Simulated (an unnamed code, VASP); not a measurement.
# One calculation of CaF2, two programs

Contents of POSCAR:

```
CaF2
1.0
    0.0000000000      2.7101721594      2.7101721594
    2.7101721594      0.0000000000      2.7101721594
    2.7101721594      2.7101721594      0.0000000000
Ca F
1 2
Direct
    0.0000000000      0.0000000000      0.0000000000
    0.2500000000      0.2500000000      0.2500000000
    0.7500000000      0.7500000000      0.7500000000
```

Contents of INCAR.step1:

```
  PREC = Accurate
  ENCUT = 660
  ISMEAR = 0
  SIGMA = 0.02
  LREAL = False
  LASPH = True
  NELM = 120
  NBANDS = 19
  GGA = PE
  ALGO = Normal
  EDIFF = 1E-5
  LWAVE = True
  LCHARG = False
  GGA_COMPAT = False
```

File INCAR.step2:

```
  PREC = Accurate
  ENCUT = 660
  EDIFF = 1E-6
  ISMEAR = 0
  SIGMA = 0.02
  LREAL = False
  LASPH = True
  NELM = 120
  ALGO = Normal
  ISIF = 2
  LWAVE = False
  LCHARG = True
  METAGGA = R2SCAN
  LMIXTAU = True
  LELF = True
  LVHAR = True
  NBANDS = 19
  ISTART = 1
  GGA_COMPAT = False
```

File KPOINTS:

```
regular mesh
0
Gamma
  8 8 8
```

Input for the unnamed code:

```yaml
crystal:
  lattice:
    - [0.0, 2.7101721594, 2.7101721594]
    - [2.7101721594, 0.0, 2.7101721594]
    - [2.7101721594, 2.7101721594, 0.0]
  atoms:
    - { symbol: Ca, position: [0.0, 0.0, 0.0] }
    - { symbol: F, position: [0.25, 0.25, 0.25] }
    - { symbol: F, position: [0.75, 0.75, 0.75] }
basis:
  ecutwfc: 500
kpoints:
  mp_grid: { grid: [8, 8, 8] }
hamiltonian:
  xc: r2scan
  pseudopotentials: { kind: paw, paw: { folder: soft_1 } }
scf:
  occupations: { method: gaussian, width: 0.02 }
output:
  forces: true
  stress: true
  eigenvalues: true
```

Alike in both runs: task single point; functional r2SCAN; k mesh 8 × 8 × 8; occupations gaussian, width 0.02 eV; no spin polarisation.

```csv
,VASP,unnamed code
version,VASP 6.6.1,unnamed code
potentials or method,"VASP PAW PBE potentials, release 64 (Ca_sv, F)","scalar-relativistic, plane waves, PAW"
plane-wave cutoff (eV),660,500
valence electrons in the cell,24,24
```

VASP gave:

```
gap on the k mesh at the Fermi level (eV) : 8.09
least direct gap on the mesh (eV)         : 8.35
pressure (GPa)                            : 1.4
```

**Question.** Estimate the unnamed code's values.

**Answer.** gap on the k mesh at the Fermi level (eV): 8.09; least direct gap on the mesh (eV): 8.36; pressure (GPa): 1.0.

VASP's potentials were made for PBE, not for r2SCAN. With one functional, cell and mesh, what is left measures potentials, basis and numerics.

Cost of the runs:

- unnamed code: 2.1 s of wall time on 2 threads of an AMD EPYC 7R43 (Zen 3), started by `dft run input.yaml --threads 2 --pin off --max-ram 5120MiB --backend cpu --events-out ev --progress --plain --runs-dir out`.

Each run was timed once on a host shared with other jobs, which can slow it. A time includes anything else that the run computed. The unnamed code was a development build.
